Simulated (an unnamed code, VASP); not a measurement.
**Si4O7: VASP beside the unnamed code**

The input INCAR:

```
PREC     = Accurate       # precision mode
ENCUT    = 520            # plane-wave cutoff, eV
EDIFF    = 1E-6           # SCF threshold, eV
ISMEAR   = 0              # smearing method
SIGMA    = 0.05           # smearing width, eV
LREAL    = False          # projectors in reciprocal space
LASPH    = True           # aspherical terms in the spheres
NELM     = 100            # most SCF steps
ALGO     = Normal         # electronic algorithm
ISIF     = 2              # what is computed and relaxed
LWAVE    = False          # write WAVECAR
LCHARG   = True           # write CHGCAR
GGA      = PE             # functional
LELF     = True           # ELF
LVHAR    = True         
NBANDS   = 40             # bands
```

Contents of KPOINTS:

```
Automatic mesh
0
Gamma
  4 4 4
```

Contents of POSCAR:

```
Si4O7
1.0
    5.0799801732      0.0000000000      0.0000000000
    0.0000000000      5.0799801732      0.0000000000
    0.0000000000      0.0000000000      7.0914769300
Si O
4 7
Direct
    0.2944292339      0.2944292339      0.0000000000
    0.2055707661      0.7944292339      0.2500000000
    0.7055707661      0.7055707661      0.5000000000
    0.7944292339      0.2055707661      0.7500000000
    0.4053663613      0.7409644515      0.4248320116
    0.7590355485      0.9053663613      0.6748320116
    0.5946336387      0.2590355485      0.9248320116
    0.7409644515      0.4053663613      0.5751679884
    0.8501725849      0.9361171732      0.3498928319
    0.2590355485      0.5946336387      0.0751679884
    0.0946336387      0.2409644515      0.8251679884
```

Input for the unnamed code:

```yaml
crystal:
  lattice:
    - [5.0799801732, 0.0, 0.0]
    - [0.0, 5.0799801732, 0.0]
    - [0.0, 0.0, 7.09147693]
  atoms:
    - { symbol: Si, position: [0.2944292339, 0.2944292339, 0.0] }
    - { symbol: Si, position: [0.2055707661, 0.7944292339, 0.25] }
    - { symbol: Si, position: [0.7055707661, 0.7055707661, 0.5] }
    - { symbol: Si, position: [0.7944292339, 0.2055707661, 0.75] }
    - { symbol: O, position: [0.4053663613, 0.7409644515, 0.4248320116] }
    - { symbol: O, position: [0.7590355485, 0.9053663613, 0.6748320116] }
    - { symbol: O, position: [0.5946336387, 0.2590355485, 0.9248320116] }
    - { symbol: O, position: [0.7409644515, 0.4053663613, 0.5751679884] }
    - { symbol: O, position: [0.8501725849, 0.9361171732, 0.3498928319] }
    - { symbol: O, position: [0.2590355485, 0.5946336387, 0.0751679884] }
    - { symbol: O, position: [0.0946336387, 0.2409644515, 0.8251679884] }
basis:
  ecutwfc: 420
kpoints:
  mp_grid: { grid: [4, 4, 4] }
hamiltonian:
  xc: pbe
  pseudopotentials: { kind: paw, paw: { folder: soft_1 } }
scf:
  occupations: { method: gaussian, width: 0.05 }
output:
  forces: true
  stress: true
  eigenvalues: true
  write_density: true
  write_potential: true
  elf: true
  volumetric_format: npy
```

Change from the starting cell: O vacancy; atom 9 moved 0.125 of the way to it and +0.900 Å across, host rigid.

Alike in both runs: task single point; functional PBE; k mesh 4 × 4 × 4; occupations gaussian, width 0.05 eV; no spin polarisation.

|  | VASP | unnamed code |
| --- | --- | --- |
| version | VASP 6.6.1 | unnamed code |
| potentials or method | VASP PAW PBE potentials, release 64 (Si, O) | scalar-relativistic, plane waves, PAW |
| plane-wave cutoff (eV) | 520 | 420 |
| valence electrons in the cell | 58 | 58 |

```tsv
	VASP	unnamed code	unnamed code less VASP
gap on the k mesh at the Fermi level (eV)	1.92	1.93	+0.003
least direct gap on the mesh (eV)	1.92	1.93	+0.005
pressure (GPa)	-2.7	-2.8	-0.08
traceless stress, the component that is largest in VASP (GPa)	-4.43	-4.43	+0.004
rms of the force components (eV/Å)	1.667	1.666	-0.0006
```

Atom by atom the forces differ by 0.022 eV/Å (rms over components).

Run times:

|  | VASP | unnamed code |
| --- | --- | --- |
| wall time | not given | 7.8 s |
| run on | 1 core | 4 threads |
| processor | Intel Xeon 6975P-C (Granite Rapids) | Intel Xeon Platinum 8488C (Sapphire Rapids) |
| launch command | `mpirun -np 1 vasp_std > vasp.out` | `dft run input.yaml --threads 4 --pin off --max-ram 8192MiB --backend cpu --events-out ev --progress --plain --runs-dir out` |

Each run was timed once on a host shared with other jobs, which can slow it. A run may also have computed things that aren't shown. The unnamed code was a development build. These times show the scale of the cost.
